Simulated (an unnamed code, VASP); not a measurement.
# One calculation of Ge, two programs

Contents of INCAR:

```
SYSTEM = Ge
PREC = Accurate
ENCUT = 600
EDIFF = 1E-6
ISMEAR = -1
SIGMA = 0.1
LREAL = .False.
LASPH = .True.
NELM = 60
ALGO = Normal
ISIF = 3
LWAVE = .False.
LCHARG = .False.
GGA = PS
IBRION = 2
NSW = 60
EDIFFG = -0.005
```

KPOINTS

```
regular mesh
0
Gamma
  13 13 13
  0 0 0
```

File POSCAR:

```
Ge
1.0
   -2.5744897200      2.5744897200      1.3974126400
    2.5744897200     -2.5744897200      1.3974126400
    2.5744897200      2.5744897200     -1.3974126400
Ge
2
Direct
    0.2500000000      0.7500000000      0.5000000000
    0.5000000000      0.5000000000      0.0000000000
```

Input for the unnamed code:

```yaml
crystal:
  lattice:
    - [-2.57448972, 2.57448972, 1.39741264]
    - [2.57448972, -2.57448972, 1.39741264]
    - [2.57448972, 2.57448972, -1.39741264]
  atoms:
    - { symbol: Ge, position: [0.25, 0.75, 0.5] }
    - { symbol: Ge, position: [0.5, 0.5, 0.0] }
kpoints:
  mp_grid:
    grid: [13, 13, 13]
hamiltonian:
  xc: pbesol
  dispersion: none
scf:
  occupations:
    method: fermi_dirac
relax:
  f_tol: 0.005
  max_steps: 40
  cell: {}
```

Alike in both runs: task relaxation of cell and atoms; functional PBEsol; k mesh 13 × 13 × 13; no spin polarisation.

|  | VASP | unnamed code |
| --- | --- | --- |
| version | VASP 6.6.1 | unnamed code |
| potentials or method | VASP PAW PBE potentials, release 64 (Ge_d), cutoff 600 eV | plane waves, PAW |
| occupations | fermi-dirac, width 0.1 eV | fermi-dirac |
| valence electrons in the cell | 28 | 28 |

VASP gave:

| Item | Value |
| --- | --- |
| relaxed volume (Å³/atom) | 18.37 |
| relaxed length of the cell vector where the two differ most in proportion (Å) | 3.876 |

Q: Estimate the unnamed code's values.

A: Relaxed volume (Å³/atom): 18.35; relaxed length of the cell vector where the two differ most in proportion (Å): 3.875.

VASP's potentials were made for PBE, not for PBEsol.
